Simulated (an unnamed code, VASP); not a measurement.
# One calculation of PtSe3, two programs

File INCAR:

```
ALGO = Normal ; EDIFF = 1E-7
EDIFFG = -0.04 ; ENCUT = 600
GGA = PE ; IBRION = 2
ISIF = 3 ; ISMEAR = 0
LASPH = T ; LCHARG = F
LREAL = F ; LWAVE = F
NELM = 60 ; NSW = 90
PREC = Accurate ; SIGMA = 0.1
```

File KPOINTS:

```
k-points
0
Gamma
  4 4 4
```

POSCAR

```
PtSe3
1.0
    4.5055850156      0.0000000000      0.0000000000
    0.0000000000      4.5055850156      0.0000000000
    0.0000000000      0.0000000000      4.5055850156
Pt Se
1 3
Direct
    0.0000000000      0.0000000000      0.0000000000
    0.0000000000      0.5000000000      0.5000000000
    0.5000000000      0.0000000000      0.5000000000
    0.5000000000      0.5000000000      0.0000000000
```

Input for the unnamed code:

```yaml
crystal:
  lattice:
    - [4.5055850156, 0.0, 0.0]
    - [0.0, 4.5055850156, 0.0]
    - [0.0, 0.0, 4.5055850156]
  atoms:
    - { symbol: Pt, position: [0.0, 0.0, 0.0] }
    - { symbol: Se, position: [0.0, 0.5, 0.5] }
    - { symbol: Se, position: [0.5, 0.0, 0.5] }
    - { symbol: Se, position: [0.5, 0.5, 0.0] }
basis:
  ecutwfc: 420
kpoints:
  mp_grid: { grid: [4, 4, 4] }
hamiltonian:
  xc: pbe
scf:
  occupations: { method: gaussian, width: 0.1 }
  lower_state_search: "off"
output:
  forces: true
  stress: true
  eigenvalues: true
relax:
  adjacent_minimum: "off"
  f_tol: 0.04
  max_steps: 70
  cell: { stress_tol: 0.4 }
```

Alike in both runs: task relaxation of cell and atoms; functional PBE; k mesh 4 × 4 × 4; occupations gaussian, width 0.1 eV; no spin polarisation.

|  | VASP | unnamed code |
| --- | --- | --- |
| version | VASP 6.6.1 | unnamed code |
| potentials or method | VASP PAW PBE potentials, release 64 (Pt, Se), cutoff 600 eV | scalar-relativistic, plane waves, PAW |
| valence electrons in the cell | 28 | 66 |

|  | VASP | unnamed code | unnamed code less VASP |
| --- | --- | --- | --- |
| gap on the k mesh at the Fermi level, each at its own relaxed structure (eV) | none | none | - |
| relaxed volume (Å³/atom) | 19.10 | 19.11 | +0.015 |
| relaxed length of the cell vector where the two differ most in proportion (Å) | 4.243 | 4.244 | +0.0011 |

A gap of «none» marks a metal or a gap that the smearing closes. VASP's potentials hold 28 valence electrons a cell and the unnamed code's 66, so a difference there can come from the potentials and not from the codes.

Spin-orbit coupling is off throughout. Noted on VASP's run: the volume moved by over 15 %.
